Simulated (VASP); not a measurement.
Write the native input for VASP 6.6.1 that does the following.

- Task: single point
- Functional: PBE
- Potentials or basis: VASP PAW PBE potentials, release 64 (Cs_sv, Nd_3, Se), 4f in core
- Cutoff: 500 eV
- k mesh: 4 × 4 × 2
- Occupations: gaussian, width 0.1 eV
- Spin: no spin polarisation
- Dipole correction: no
- Further INCAR settings: ALGO = Normal; EDIFF = 1e-06; NBANDS = 45

The structure of Cs2NdSe lies in POSCAR:

```
Cs2NdSe
1.0
    5.7942844756      0.0000000000      0.0000000000
    0.0000000000      5.7942844756      0.0000000000
    0.0000000000      0.0000000000     16.3099455505
Cs Nd Se
4 2 2
Direct
    0.5000000000      0.5000000000      0.0000000000
    0.0000000000      0.0000000000      0.0000000000
    0.0000000000      0.5000000000      0.2735284754
    0.5000000000      0.0000000000      0.7264715246
    0.0000000000      0.5000000000      0.5306633692
    0.5000000000      0.0000000000      0.4693366308
    0.5000000000      0.5000000000      0.5000000000
    0.0000000000      0.0000000000      0.5000000000
```

The cell was generated, and may not be a known phase.

One way to write it, as run:

INCAR

```
SYSTEM = Cs2NdSe
PREC = Accurate
ENCUT = 500
EDIFF = 1E-6
ISMEAR = 0
SIGMA = 0.1
LREAL = .FALSE.
LASPH = .TRUE.
NELM = 200
ALGO = Normal
ISIF = 2
LWAVE = .FALSE.
LCHARG = .FALSE.
GGA = PE
NBANDS = 45
GGA_COMPAT = .FALSE.
LMAXMIX = 6
```

KPOINTS

```
Automatic mesh
0
G
  4 4 2
  0 0 0
```

Potentials or basis: VASP PAW PBE potentials, release 64 (Cs_sv, Nd_3, Se), 4f in core.

Launch:

```console
$ cat potpaw_PBE.64/Cs_sv/POTCAR potpaw_PBE.64/Nd_3/POTCAR potpaw_PBE.64/Se/POTCAR > POTCAR
$ mpirun -np 1 vasp_std > vasp.out
```

Results of the run:

- Pressure: 0.0 GPa
- Largest force: 0.015 eV/Å
- Band gap on the k mesh: zero (bands 35 and 36 overlap by 1.00 eV)

Caveat: spin-orbit coupling is left out, which moves the levels of the heavy elements; the 4f electrons are frozen in the core, so they carry no moment and show no levels; the run has no spin polarisation.

Run time: 3.4 min on 1 thread of Intel(R) Xeon(R) 6975P-C (Granite Rapids), with other jobs on the host, peak memory 0.62 GiB.
